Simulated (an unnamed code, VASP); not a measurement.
# One calculation of ZrOF2, two programs

INCAR

```
PREC = Accurate
ENCUT = 600
EDIFF = 1E-7
ISMEAR = 0
SIGMA = 0.1
LREAL = F
LASPH = T
NELM = 100
ALGO = Normal
ISIF = 3
LWAVE = F
LCHARG = F
GGA = PE
IBRION = 2
NSW = 90
EDIFFG = -0.04
```

Contents of KPOINTS:

```
Automatic mesh
0
Gamma
  6 6 4
```

POSCAR

```
ZrOF2
1.0
    2.9842487900      0.0000000000      0.0000000000
   -1.4921243900      2.5844352600      0.0000000000
    0.0000000000      0.0000000000      5.4540202100
Zr O F
1 1 2
Direct
    0.0000000000      0.0000000000      0.0000000000
    0.0000000000      0.0000000000      0.5000000000
    0.3333333300      0.6666666700      0.2332690100
    0.6666666700      0.3333333300      0.7667309900
```

Input for the unnamed code:

```yaml
crystal:
  lattice:
    - [2.98424879, 0.0, 0.0]
    - [-1.49212439, 2.58443526, 0.0]
    - [0.0, 0.0, 5.45402021]
  atoms:
    - { symbol: Zr, position: [0.0, 0.0, 0.0] }
    - { symbol: O, position: [0.0, 0.0, 0.5] }
    - { symbol: F, position: [0.33333333, 0.66666667, 0.23326901] }
    - { symbol: F, position: [0.66666667, 0.33333333, 0.76673099] }
basis:
  ecutwfc: 420
kpoints:
  mp_grid: { grid: [6, 6, 4] }
hamiltonian:
  xc: pbe
scf:
  occupations: { method: gaussian, width: 0.1 }
  lower_state_search: "off"
output:
  forces: true
  stress: true
  eigenvalues: true
relax:
  adjacent_minimum: "off"
  f_tol: 0.04
  max_steps: 70
  cell: { stress_tol: 0.4 }
```

Change from the starting cell: species swapped into the LiVSe2 type (P-3m1, No. 164).

Alike in both runs: task relaxation of cell and atoms; functional PBE; k mesh 6 × 6 × 4; occupations gaussian, width 0.1 eV; no spin polarisation.

```csv
,VASP,unnamed code
version,VASP 6.6.1,unnamed code
potentials or method,"VASP PAW PBE potentials, release 64 (Zr_sv, O, F), cutoff 600 eV","scalar-relativistic, plane waves, PAW"
valence electrons in the cell,32,32
```

The unnamed code gave:

```
gap on the k mesh at the Fermi level, each at its own relaxed structure (eV)  : 3.57
relaxed volume (Å³/atom)                                                      : 13.41
relaxed length of the cell vector where the two differ most in proportion (Å) : 3.950
```

Question: Which values does VASP return?

Answer: gap on the k mesh at the Fermi level, each at its own relaxed structure (eV): 3.58; relaxed volume (Å³/atom): 12.70; relaxed length of the cell vector where the two differ most in proportion (Å): 3.841.

One of these differences is far larger than is usual between the two programs; its cause wasn't traced.

Noted on VASP's run: the volume moved by over 15 %.

How long it took:

|  | unnamed code | VASP |
| --- | --- | --- |
| wall time | 20 s | not given |
| run on | 1 thread | 1 core |
| processor | AMD EPYC 9R45 (Zen 5) | Intel Xeon Platinum 8488C (Sapphire Rapids) |
| launch command | `dft run input.yaml --threads 1 --pin off --max-ram 2560MiB --backend cpu --events-out ev --progress --plain --runs-dir out` | `mpirun -np 1 vasp_std > vasp.out` |

Each run was timed once on a shared host, so it is rough. The unnamed code's time covers its whole relaxation, of 22 steps. The unnamed code was a development build. These times show the scale of the cost.
